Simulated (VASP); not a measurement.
A run of VASP 6.6.1:

File INCAR:

```
PREC = Accurate
ENCUT = 400
EDIFF = 1E-8
ISMEAR = -1
SIGMA = 0.03
LREAL = False
LASPH = True
NELM = 120
ALGO = Normal
ISIF = 2
LWAVE = False
LCHARG = False
GGA = CA
LEFG = True
NBANDS = 19
GGA_COMPAT = False
```

The input KPOINTS:

```
Automatic mesh
0
Gamma
  13 13 7
```

File POSCAR:

```
Zr
1.0
    3.2319982225      0.0000000000      0.0000000000
   -1.6159991112      2.7989925656      0.0000000000
    0.0000000000      0.0000000000      5.2499400000
Zr
2
Direct
    0.3333333333      0.6666666667      0.2500000000
    0.6666666667      0.3333333333      0.7500000000
```

Potentials or basis: VASP PAW LDA potentials, release 64 (Zr_sv).

Command:

```console
$ cat potpaw_LDA.64/Zr_sv/POTCAR > POTCAR
$ mpirun -np 1 vasp_std > vasp.out
```

Hardware: 1 thread of Intel(R) Xeon(R) Processor (Emerald Rapids), on a shared host.

Task: Estimate the wall time of this run.

Result: It took 33 s on 1 thread of Intel(R) Xeon(R) Processor (Emerald Rapids), on a shared host, peak memory 0.16 GiB. Counts: scf iterations 13, k points 84.
